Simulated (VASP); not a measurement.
# CdP2C (Pmn2_1) in VASP: single point with r2SCAN+rVV10

Aim: the single point of CdP2C with r2SCAN+rVV10.

Program: VASP 6.6.1. These are calculated values, not measurements. Logs are shortened: lines on timing, memory, paths and dates and some standing lists are left out, and cuts for length are marked.

### 1 The cell of the first run

It takes space group Pmn2_1 (No. 31, orthorhombic). Conventional cell: a = 2.866 Å, b = 9.194 Å, c = 4.821 Å, α = 90.00°, β = 90.00°, γ = 90.00°. Cd (site symmetry m) has 5 P at 2.66 to 3.52 Å and 6 Cd at 2.87 to 3.49 Å and 1 C at 3.70 Å within 3.7 Å. C (site symmetry m) has 4 P at 1.85 to 1.91 Å within 2.5 Å. Within 2.5 Å of P (site symmetry m) lie 1 C at 1.91 Å. P (site symmetry m) has 3 C at 1.85 to 1.87 Å within 2.5 Å.

### 2 Single point, r2SCAN+rVV10

Contents of POSCAR:

```
CdP2C
1.0
    2.8655693414      0.0000000000      0.0000000000
    0.0000000000      9.1940319875      0.0000000000
    0.0000000000      0.0000000000      4.8214904347
Cd C P
2 2 4
Direct
    0.0000000000      0.1131006404      0.0639502135
    0.5000000000      0.8868993596      0.5639502135
    0.5000000000      0.5579243324      0.0053940814
    0.0000000000      0.4420756676      0.5053940814
    0.0000000000      0.2361341737      0.5626347768
    0.5000000000      0.5553718997      0.6180209283
    0.5000000000      0.7638658263      0.0626347768
    0.0000000000      0.4446281003      0.1180209283
```

Contents of INCAR.step1:

```
SYSTEM = CdP2C
PREC = Accurate
ENCUT = 660
ISMEAR = -1
SIGMA = 0.03
LREAL = .False.
LASPH = .True.
NELM = 120
NBANDS = 36
GGA = PE
ALGO = Normal
EDIFF = 1E-5
LWAVE = .True.
LCHARG = .False.
GGA_COMPAT = .False.
```

Contents of INCAR.step2:

```
SYSTEM = CdP2C
PREC = Accurate
ENCUT = 660
EDIFF = 1E-6
ISMEAR = -1
SIGMA = 0.03
LREAL = .False.
LASPH = .True.
NELM = 120
ALGO = Normal
ISIF = 2
LWAVE = .False.
LCHARG = .True.
METAGGA = R2SCAN
LMIXTAU = .True.
LUSE_VDW = .True.
IVDW_NL = 2
BPARAM = 11.95
CPARAM = 0.0093
LELF = .True.
LVHAR = .True.
NBANDS = 36
ISTART = 1
GGA_COMPAT = .False.
```

Contents of KPOINTS:

```
regular mesh
0
Gamma
  8 4 6
  0 0 0
```

Potentials or basis: VASP PAW PBE potentials, release 64 (Cd, C, P).

Started as:

```
$ cat potpaw_PBE.64/Cd/POTCAR potpaw_PBE.64/C/POTCAR potpaw_PBE.64/P/POTCAR > POTCAR
$ cp INCAR.step1 INCAR
$ mpirun -np 1 vasp_std > vasp.out
$ cp INCAR.step2 INCAR
$ mpirun -np 1 vasp_std > vasp.out
```

OUTCAR:

```text
SYSTEM = CdP2C
   PREC = Accurate
   ENCUT = 660
   EDIFF = 1E-6
   ISMEAR = -1
   LREAL = .False.
   LASPH = .True.
   NELM = 120
   ISIF = 2
   METAGGA = R2SCAN
   IVDW_NL = 2
   BPARAM = 11.95
   ISTART = 1

 ion  position               nearest neighbor table
   1  0.000  0.113  0.064-   5 2.66   5 2.67   8 3.06   2 3.49   2 3.49   2 3.49   2 3.49
   2  0.500  0.887  0.564-   7 2.66   7 2.67   6 3.06   1 3.49   1 3.49   1 3.49   1 3.49
   3  0.500  0.558  0.005-   8 1.85   8 1.85   6 1.87   7 1.91
   4  0.000  0.442  0.505-   6 1.85   6 1.85   8 1.87   5 1.91
   5  0.000  0.236  0.563-   4 1.91   1 2.66   1 2.67   8 2.88
   6  0.500  0.555  0.618-   4 1.85   4 1.85   3 1.87   7 2.88   2 3.06
   7  0.500  0.764  0.063-   3 1.91   2 2.66   2 2.67   6 2.88
   8  0.000  0.445  0.118-   3 1.85   3 1.85   4 1.87   5 2.88   1 3.06

  LATTYP: Found a simple orthorhombic cell.
 ALAT       =     2.8655693414
 B/A-ratio  =     1.6825593312
 C/A-ratio  =     3.2084486160

  Lattice vectors:

 A1 = (  -2.8655693414,   0.0000000000,   0.0000000000)
 A2 = (   0.0000000000,   0.0000000000,   4.8214904347)
 A3 = (   0.0000000000,   9.1940319875,   0.0000000000)

Analysis of symmetry for initial positions (statically):
=====================================================================
 Subroutine PRICEL returns:
 Original cell was already a primitive cell.

 Routine SETGRP: Setting up the symmetry group for a
 simple orthorhombic supercell.

 Subroutine GETGRP returns: Found  4 space group operations
 (whereof  2 operations were pure point group operations)
 out of a pool of  8 trial point group operations.

The static configuration has the point symmetry C_1h.
 The point group associated with its full space group is C_2v.

Analysis of symmetry for dynamics (positions and initial velocities):
=====================================================================
 Subroutine PRICEL returns:
 Original cell was already a primitive cell.

 Routine SETGRP: Setting up the symmetry group for a
 simple orthorhombic supercell.

 Subroutine GETGRP returns: Found  4 space group operations
 (whereof  2 operations were pure point group operations)
 out of a pool of  8 trial point group operations.

The dynamic configuration has the point symmetry C_1h.
 The point group associated with its full space group is C_2v.

 Subroutine INISYM returns: Found  4 space group operations
 (whereof  2 operations are pure point group operations),
 and found     1 'primitive' translations

----------------------------------------------------------------------------------------

                                     Primitive cell

  volume of cell :     127.0276

  direct lattice vectors                    reciprocal lattice vectors
     2.865569341  0.000000000  0.000000000     0.348970791  0.000000000  0.000000000
     0.000000000  9.194031988  0.000000000     0.000000000  0.108766208  0.000000000
     0.000000000  0.000000000  4.821490435     0.000000000  0.000000000  0.207404746

  length of vectors
     2.865569341  9.194031988  4.821490435     0.348970791  0.108766208  0.207404746

  position of ions in fractional coordinates (direct lattice)
     0.000000000  0.113100640  0.063950214
     0.500000000  0.886899360  0.563950214
     0.500000000  0.557924332  0.005394081
     0.000000000  0.442075668  0.505394081
     0.000000000  0.236134174  0.562634777
     0.500000000  0.555371900  0.618020928
     0.500000000  0.763865826  0.062634777
     0.000000000  0.444628100  0.118020928

  ion indices of the primitive-cell ions
   primitive index   ion index
                 1           1
                 2           2
                 3           3
                 4           4
                 5           5
                 6           6
                 7           7
                 8           8

----------------------------------------------------------------------------------------

 KPOINTS: regular mesh

Automatic generation of k-mesh.
 Grid dimensions read from file:
 generate k-points for:    8    4    6

 Generating k-lattice:

  Cartesian coordinates                     Fractional coordinates (reciprocal lattice)
     0.043621349  0.000000000  0.000000000     0.125000000  0.000000000  0.000000000
     0.000000000  0.027191552  0.000000000     0.000000000  0.250000000  0.000000000
     0.000000000  0.000000000  0.034567458     0.000000000  0.000000000  0.166666667

  Length of vectors
     0.043621349  0.027191552  0.034567458

  Shift w.r.t. Gamma in fractional coordinates (k-lattice)
     0.000000000  0.000000000  0.000000000

 Subroutine IBZKPT returns following result:
 ===========================================

 Found     60 irreducible k-points:

 Following reciprocal coordinates:
            Coordinates               Weight
  0.000000  0.000000  0.000000      1.000000
  0.125000  0.000000  0.000000      2.000000
  0.250000  0.000000  0.000000      2.000000
  0.375000  0.000000  0.000000      2.000000
  0.500000  0.000000  0.000000      1.000000
  0.000000  0.250000  0.000000      2.000000
[... 16 lines left out ...]
  0.250000  0.250000  0.166667      8.000000
  0.375000  0.250000  0.166667      8.000000
 [... further k-points ...]
   k-points           NKPTS =     60   k-points in BZ     NKDIM =     60   number of bands    NBANDS=     36
   number of dos      NEDOS =    301   number of ions     NIONS =      8
   total plane-waves  NPLWV =  76800
   dimension x,y,z NGX =    24 NGY =   80 NGZ =   40
   dimension x,y,z NGXF=    48 NGYF=  160 NGZF=   80
   ions per type =               2   2   4
   NGX,Y,Z   is equivalent  to a cutoff of  13.92, 14.47, 13.79 a.u.
   NGXF,Y,Z  is equivalent  to a cutoff of  27.85, 28.93, 27.58 a.u.
 SYSTEM =  CdP2C
   PREC   = accura    normal or accurate (medium, high low for compatibility)
   ISTART =      1    job   : 0-new  1-cont  2-samecut
   ICHARG =      0    charge: 1-file 2-atom 10-const
   ISPIN  =      1    spin polarized calculation?
   LNONCOLLINEAR =      F non collinear calculations
   LSORBIT =      F    spin-orbit coupling
   LASPH  =      T    aspherical Exc in radial PAW
   ENCUT  =  660.0 eV  48.51 Ry    6.96 a.u.   6.00 19.26 10.10*2*pi/ulx,y,z
   NELM   =    120;   NELMIN=  2; NELMDL=  0     # of ELM steps
   EDIFF  = 0.1E-05   stopping-criterion for ELM
   LREAL  =      F    real-space projection
   EDIFFG = 0.1E-04   stopping-criterion for IOM
   NSW    =      0    number of steps for IOM
   IBRION =     -1    ionic relax: 0-MD 1-quasi-New 2-CG
   NFREE  =      0    steps in history (QN), initial steepest desc. (CG)
   ISIF   =      2    stress and relaxation
   ISYM   =      2    0-nonsym 1-usesym 2-fastsym
   POTIM  = 0.5000    time-step for ionic-motion
   TEBEG  =    0.0;   TEEND  =   0.0 temperature during run
   PSTRESS=    0.0 pullay stress
   NELECT =      52.0000    total number of electrons
   NUPDOWN=      -1.0000    fix difference up-down
   EMIN   =  10.00;   EMAX   =-10.00  energy-range for DOS
   EFERMI =   0.00;   METHOD = LEGACY
   ISMEAR =    -1;   SIGMA  =   0.03  broadening in eV -4-tet -1-fermi 0-gaus
   EFERMI_NEDOS =   21; number of points for ismear=-14 and -15
   IALGO  =     38    algorithm
   IMIX   =      4    mixing-type and parameters
     AMIX     =   0.40;   BMIX     =  1.00
     AMIX_MAG =   1.60;   BMIX_MAG =  1.00
  volume/ion in A,a.u.               =      15.88       107.15
  Fermi-wavevector in a.u.,A,eV,Ry     =   1.215560  2.297076 20.103792  1.477587
  Thomas-Fermi vector in A             =   2.350943
   LORBIT       =      0    0 simple, 1 ext, 2 COOP (PROOUT), +10 PAW based schemes
   METAGGA = R2SCAN    functional components
   LHFCALC =     F    Hartree Fock is set to
   AEXX    =    0.0000 exact exchange contribution
   IVDW_NL    =     2    kernel type
   BPARAM     =11.9500
   IVDW    =     0    specifies the selected vdW correction
   LEPSILON=     F    determine dielectric tensor
   LRPA    =     F    only Hartree local field effects (RPA)
 non-spin polarized calculation
  energy-cutoff  :      660.00
  volume of cell :      127.03
 maximum number of plane-waves:      4932
   NGX = 13   NGY = 39   NGZ = 21

 number of electron      51.9999991 magnetization

 Free energy of the ion-electron system (eV)
  ---------------------------------------------------
  ext. energy  EPLUGINS =         0.00000000
  ---------------------------------------------------
  free energy    TOTEN  =       -91.51305378 eV

  energy without entropy =      -91.50818275  energy(sigma->0) =      -91.51061827

 E-fermi :   5.9820     XC(G=0): -11.3421

 val. band max:        5.9815725038   @ k =   0.5000   0.2500   0.3333
 cond. band min:       6.0130606067   @ k =   0.5000   0.2500   0.3333
 fundamental gap:      0.0314881029
 Fermi energy:         5.9820441663

 k-point     1 :       0.0000    0.0000    0.0000
  band No.  band energies     occupation
      1     -13.4010      2.00000
      2      -9.6875      2.00000
      3      -7.6417      2.00000
      4      -6.5727      2.00000
      5      -5.6424      2.00000
      6      -4.1750      2.00000
[... 28 lines left out ...]
     35      11.2614      0.00000
     36      12.0552      0.00000

 k-point     2 :       0.1250    0.0000    0.0000
  band No.  band energies     occupation
      1     -13.1560      2.00000
      2      -9.4999      2.00000
      3      -7.4219      2.00000
      4      -6.3606      2.00000
      5      -5.4670      2.00000
      6      -3.9601      2.00000
[... 28 lines left out ...]
     35      11.9542      0.00000
     36      12.4559      0.00000

 k-point     3 :       0.2500    0.0000    0.0000
  band No.  band energies     occupation
      1     -12.4325      2.00000
      2      -9.0261      2.00000
      3      -6.8169      2.00000
      4      -5.7897      2.00000
      5      -5.0922      2.00000
      6      -3.4768      2.00000
[... 28 lines left out ...]
     35      11.7502      0.00000
     36      12.1462      0.00000
[... 742 lines left out ...]
 k-point    23 :       0.2500    0.2500    0.1667
  band No.  band energies     occupation
      1     -12.2876      2.00000
      2      -9.4419      2.00000
      3      -6.7940      2.00000
      4      -5.7702      2.00000
      5      -4.7349      2.00000
      6      -3.5286      2.00000
[... 28 lines left out ...]
     35      12.0410      0.00000
     36      12.4177      0.00000

 k-point    24 :       0.3750    0.2500    0.1667
  band No.  band energies     occupation
      1     -11.1433      2.00000
      2      -8.9810      2.00000
      3      -6.3435      2.00000
      4      -5.1962      2.00000
      5      -4.9535      2.00000
      6      -3.7018      2.00000
[... 28 lines left out ...]
     35      11.1639      0.00000
     36      11.5661      0.00000

 [... further k-points ...]
[... 5 lines left out ...]
  --------------------------------------------------------------------------------------
  -------------------------------------------------------------------------------------
  Total       -0.0746551     -0.2410807     -0.1068470      0.0000000      0.0000000      0.0000000
  in kB       -0.9416110     -3.0407082     -1.3476423      0.0000000      0.0000000      0.0000000
  external PRESSURE =      -1.7766538 kB  Pullay stress =       0.0000000 kB

 VOLUME and BASIS-vectors are now :
 -----------------------------------------------------------------------------
  energy-cutoff  :      660.00
  volume of cell :      127.03
      direct lattice vectors                 reciprocal lattice vectors
     2.865569341  0.000000000  0.000000000     0.348970791  0.000000000  0.000000000
     0.000000000  9.194031988  0.000000000     0.000000000  0.108766208  0.000000000
     0.000000000  0.000000000  4.821490435     0.000000000  0.000000000  0.207404746

 POSITION                                       TOTAL-FORCE (eV/Angst)
 -----------------------------------------------------------------------------------
      0.00000      1.03985      0.30834         0.000000     -0.013252     -0.002279
      1.43278      8.15418      2.71908         0.000000      0.013252     -0.002279
      1.43278      5.12957      0.02601         0.000000     -0.033133     -0.012691
      0.00000      4.06446      2.43675         0.000000      0.033133     -0.012691
      0.00000      2.17103      2.71274         0.000000      0.073818     -0.006839
      1.43278      5.10611      2.97978         0.000000     -0.097306      0.021809
      1.43278      7.02301      0.30199         0.000000     -0.073818     -0.006839
      0.00000      4.08792      0.56904         0.000000      0.097306      0.021809
 -----------------------------------------------------------------------------------
    total drift:                                0.000000      0.000000      0.000807

  FREE ENERGIE OF THE ION-ELECTRON SYSTEM (eV)
  ---------------------------------------------------
  free  energy   TOTEN  =       -91.5130537831 eV

  energy  without entropy=      -91.5081827548  energy(sigma->0) =      -91.51061827
```

Run time: 9.6 min. Hardware: 1 thread of Intel Xeon 6975P-C (Granite Rapids), shared host; peak memory 0.8 GiB.

What came out:

- Free energy: -91.5131 eV
- Pressure: -0.2 GPa
- Largest force: 0.100 eV/Å
- Band gap on the k mesh: zero (bands 26 and 27 overlap by 2.07 eV)

Forces in eV/Å, atoms in the order of the input:
```
Cd   0.000 -0.013 -0.002
Cd   0.000  0.013 -0.002
C    0.000 -0.033 -0.013
C    0.000  0.033 -0.013
P    0.000  0.074 -0.007
P    0.000 -0.097  0.022
P    0.000 -0.074 -0.007
P    0.000  0.097  0.022
```

Caveat: the PAW data sets were made with another functional, which shifts forces and pressure a little.
